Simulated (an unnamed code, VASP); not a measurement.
**One calculation of TiO2, two programs**

INCAR

```
SYSTEM = TiO2
ALGO = Normal
EDIFF = 1E-6
ENCUT = 520
GGA = PE
ISIF = 2
ISMEAR = 0
IVDW = 12
LASPH = .True.
LCHARG = .False.
LDAU = .True.
LDAUJ = 0 0
LDAUL = 2 -1
LDAUPRINT = 1
LDAUTYPE = 2
LDAUU = 4 0
LMAXMIX = 4
LREAL = .False.
LWAVE = .False.
NBANDS = 19
NELM = 150
PREC = Accurate
SIGMA = 0.05
```

File KPOINTS:

```
k-points
0
Gamma
  12 12 12
  0 0 0
```

Contents of POSCAR:

```
TiO2
1.0
    1.5007623740      0.8664655606      4.3264978225
   -1.5007623740      0.8664655606      4.3264978225
    0.0000000000     -1.7329311212      4.3264978225
Ti O
1 2
Direct
    0.0000000000      0.0000000000      0.0000000000
    0.6017580785      0.6017580785      0.6017580785
    0.3982419215      0.3982419215      0.3982419215
```

Input for the unnamed code:

```yaml
crystal:
  lattice:
    - [1.500762374, 0.8664655606, 4.3264978225]
    - [-1.500762374, 0.8664655606, 4.3264978225]
    - [0.0, -1.7329311212, 4.3264978225]
  atoms:
    - { symbol: Ti, position: [0.0, 0.0, 0.0] }
    - { symbol: O, position: [0.6017580785, 0.6017580785, 0.6017580785] }
    - { symbol: O, position: [0.3982419215, 0.3982419215, 0.3982419215] }
basis:
  ecutwfc: 520.0
kpoints:
  mp_grid: { grid: [12, 12, 12] }
hamiltonian:
  xc: pbe
  pseudopotentials: { kind: paw, paw: { folder: soft_1 } }
  dispersion: d3bj
  hubbard: { sites: [{ species: Ti, l: d, u_eff: 4.0 }] }
scf:
  occupations: { method: gaussian, width: 0.05 }
output:
  forces: true
  stress: true
  eigenvalues: true
  write_density: true
  write_potential: true
  elf: true
  volumetric_format: npy
```

Alike in both runs: task single point; functional PBE; dispersion D3(BJ); k mesh 12 × 12 × 12; occupations gaussian, width 0.05 eV; no spin polarisation; Hubbard terms Ti d U = 4.0 eV.

|  | VASP | unnamed code |
| --- | --- | --- |
| version | VASP 6.6.1 | unnamed code |
| potentials or method | VASP PAW PBE potentials, release 64 (Ti_sv, O) | scalar-relativistic, plane waves, PAW |
| plane-wave cutoff (eV) | 520 | 520 |
| valence electrons in the cell | 24 | 24 |

VASP gave:

```
gap on the k mesh at the Fermi level (eV)                     : 2.90
least direct gap on the mesh (eV)                             : 3.35
pressure (GPa)                                                : 24.0
traceless stress, the component that is largest in VASP (GPa) : 3.08
rms of the force components (eV/Å)                            : 1.194
```

Estimate the unnamed code's values.

gap on the k mesh at the Fermi level (eV): 2.82; least direct gap on the mesh (eV): 3.26; pressure (GPa): 19.1; traceless stress, the component that is largest in VASP (GPa): 4.72; rms of the force components (eV/Å): 0.993.

The programs project onto different local orbitals, so the same U acts differently, and such runs can settle in different states. Atom by atom the forces differ by 0.200 eV/Å (rms over components).

How long it took:

|  | unnamed code | VASP |
| --- | --- | --- |
| wall time | 28 s | not given |
| run on | 1 thread | 1 core |
| processor | Arm Neoverse N1 | Intel Xeon 6975P-C (Granite Rapids) |
| launch command | `dft run input.yaml --threads 1 --pin off --max-ram 2048MiB --backend cpu --events-out ev --progress --plain --runs-dir out` | `mpirun -np 1 vasp_std > vasp.out` |

Each time is that of a single run on a shared host, so it is rough. A time includes anything else that the run computed. The unnamed code was a development build. These times show the scale of the cost.
